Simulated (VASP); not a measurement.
A run of VASP 6.6.1 is set up as follows.

Contents of INCAR:

```
SYSTEM = In15P17
PREC = Accurate
ENCUT = 400
EDIFF = 1E-6
ISMEAR = -1
SIGMA = 0.01
LREAL = Auto
LASPH = .True.
NELM = 200
ALGO = Normal
ISIF = 2
LWAVE = .False.
LCHARG = .True.
ISPIN = 2
MAGMOM = 0 0.01 0.01 0 0.01 0.01 0 0.01 0.01 0.01 0.01 0 0 0.01 0 0.19 0 0.01 0 0 0.01 0.01 0.01 0.01 0 0.01 0.12 0.01 0 0.01 0.01 0
LORBIT = 11
NUPDOWN = 1.0
GGA = PE
LELF = .True.
LVHAR = .True.
NBANDS = 166
NELECT = 281.0
GGA_COMPAT = .False.
```

Contents of KPOINTS:

```
Automatic mesh
0
Gamma
  1 1 1
  0 0 0
```

Contents of POSCAR:

```
In15P17
1.0
   -5.9082634705      5.9082634705     -5.9082634705
    5.9082634705      5.9082634705      5.9082634705
    5.9082634705     -5.9082634705     -5.9082634705
In P
15 17
Direct
    0.0031462925      0.0029379106      0.0023430928
    0.0040370952      0.2536947364      0.7506990816
    0.0044642252      0.5002248414      0.5039957420
    0.0029514077      0.7518974879      0.2530454961
    0.2539414798      0.0038646943      0.7507076597
    0.2543398889      0.5007453383      0.2538983030
    0.2513678633      0.7509300343      0.0008711057
    0.5004365606      0.0043056807      0.5039947444
    0.5009442975      0.2540748137      0.2538985322
    0.5048919444      0.5046890444     -0.0051882446
    0.5053601380      0.7453728932      0.7550862104
    0.7521159464      0.0026612424      0.2530533602
    0.7511689244      0.2511783944      0.0009173568
    0.7455584399      0.5051328383      0.7550595804
    0.7509694619      0.7507767883      0.5011223712
    0.2200597026      0.2198484454      0.4697627546
    0.0021206253      0.0019096129      0.7499240403
    0.0105065774      0.2478773669      0.4985737973
    0.0024661347      0.4997574222      0.2522393509
    0.0030934242      0.7530351010      0.0032551570
    0.2480896197      0.0103255933      0.4985646486
    0.2489345392      0.2487248480      0.2597827543
    0.2552647972      0.5026847599      0.0028498941
    0.2553811132      0.7528783084      0.7526300019
    0.4999775021      0.0021942106      0.2522100987
    0.5028591770      0.2550771375      0.0028606514
    0.4831971464      0.4829869500      0.7327263471
    0.5027975520      0.7532832878      0.5052161258
    0.7532640297      0.0028936119      0.0032321591
    0.7531109858      0.2551910263      0.7526732524
    0.7534191580      0.5025575618      0.5051850774
    0.7528054562      0.7525844409      0.2525586296
```

Potentials or basis: VASP PAW PBE potentials, release 64 (In_d, P).

The run is started by

```sh
$ cat potpaw_PBE.64/In_d/POTCAR potpaw_PBE.64/P/POTCAR > POTCAR
$ mpirun -np 1 vasp_gam > vasp.out
```

(1) Predict the largest force.

Answers

(1) 0.760 eV/Å.

Caveat: the k points lie up to 0.75 Å⁻¹ apart; the cell carries a net charge on a neutralising background, which shifts energy and pressure; the total moment is fixed, so each spin has its own Fermi level and the state may be an excited one.

The PBE single point behind this (32 atoms in its input) took 12 min of wall time on one MPI rank of virtual AMD Turin. The host was shared with other jobs.
